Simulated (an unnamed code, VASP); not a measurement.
Two plane-wave programs on HfO2

```
CELL_PARAMETERS angstrom
5.14892 0.00000 0.00000
0.00000 4.93712 0.00000
0.00000 0.00000 4.96467
ATOMIC_POSITIONS crystal
Hf 0.96699 0.73252 0.74144
Hf 0.53301 0.73252 0.24144
Hf 0.46699 0.26748 0.74144
Hf 0.03301 0.26748 0.24144
O 0.63213 0.92865 0.87927
O 0.86787 0.92865 0.37927
O 0.23395 0.53988 0.49229
O 0.26605 0.53988 0.99229
O 0.76605 0.46012 0.99229
O 0.73395 0.46012 0.49229
O 0.13213 0.07135 0.87927
O 0.36787 0.07135 0.37927
```

Alike in both runs: task single point; functional PBEsol; dispersion D3(BJ); k mesh 5 × 6 × 5; occupations fermi-dirac, width 0.05 eV; no spin polarisation.

|  | VASP | unnamed code |
| --- | --- | --- |
| version | VASP 6.6.1 | unnamed code |
| potentials or method | VASP PAW PBE potentials, release 64 (Hf_pv, O) | unnamed-code PAW |
| plane-wave cutoff (eV) | 520 | 420 |
| valence electrons in the cell | 88 | 152 |

|  | VASP | unnamed code | unnamed code less VASP |
| --- | --- | --- | --- |
| gap on the k mesh at the Fermi level (eV) | 4.47 | 4.51 | +0.036 |
| least direct gap on the mesh (eV) | 4.69 | 4.71 | +0.025 |
| pressure (GPa) | 6.5 | 9.9 | +3.40 |
| traceless stress, the component that is largest in VASP (GPa) | 0.69 | 0.63 | -0.066 |
| rms of the force components (eV/Å) | 0.104 | 0.122 | +0.0177 |

VASP's potentials were made for PBE, not for PBEsol. Atom by atom the forces differ by 0.032 eV/Å (rms over components). VASP's potentials hold 88 valence electrons a cell and the unnamed code's 152, so a difference there can come from the potentials and not from the codes.

Neither program's run includes spin-orbit coupling. Noted on the unnamed code's run: odd divisions of the mesh miss points on the zone boundary, where band edges often lie, so the gap on the mesh can be too wide.

How long it took:

|  | VASP | unnamed code |
| --- | --- | --- |
| wall time | not given | 32 s |
| run on | 1 core | 2 threads |
| processor | AMD EPYC 9R14 (Zen 4) | Arm Neoverse V2 |
| launch command | `mpirun -np 1 vasp_std > vasp.out` | `dft run input.yaml --threads 2 --pin off --max-ram 5120MiB --backend cpu --events-out ev --progress --plain --runs-dir out` |

Each time is that of a single run on a shared host, so it is rough. A run may also have computed things that aren't shown. The unnamed code was a development build.
